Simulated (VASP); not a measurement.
Gd, 1 atom in the cell. The structure is cubic, space group Im-3m (No. 229). Conventional cell: a = 4.129 Å, b = 4.129 Å, c = 4.129 Å, α = 90.00°, β = 90.00°, γ = 90.00°. Gd (site symmetry m-3m) has 14 Gd at 3.58 to 4.13 Å within 4.7 Å. This isn't the form of Gd at room conditions, which is hcp.

- Program: VASP 6.6.1
- Task: single point
- Functional: LDA
- Potentials or basis: VASP PAW PBE potentials, release 64 (Gd)
- Cutoff: 520 eV
- k mesh: 9 × 9 × 9
- Occupations: fermi-dirac, width 0.05 eV
- Spin: collinear spin, ferromagnetic start
- Starting moments: [7.0] μB
- Dipole correction: no
- Further INCAR settings: ALGO = Normal; EDIFF = 1e-07; NBANDS = 19

Potentials or basis: VASP PAW PBE potentials, release 64 (Gd).

Command:

```console
$ cat potpaw_PBE.64/Gd/POTCAR > POTCAR
$ mpirun -np 1 vasp_std > vasp.out
```

Hardware: 1 thread of Intel(R) Xeon(R) Platinum 8375C CPU @ 2.90GHz (Ice Lake), on a shared host.

Task: How long does it take, and how much memory?

Result: Run time: 2.3 min on 1 thread of Intel(R) Xeon(R) Platinum 8375C CPU @ 2.90GHz (Ice Lake), on a shared host, peak memory 0.18 GiB. Counts: scf iterations 25, k points 35.
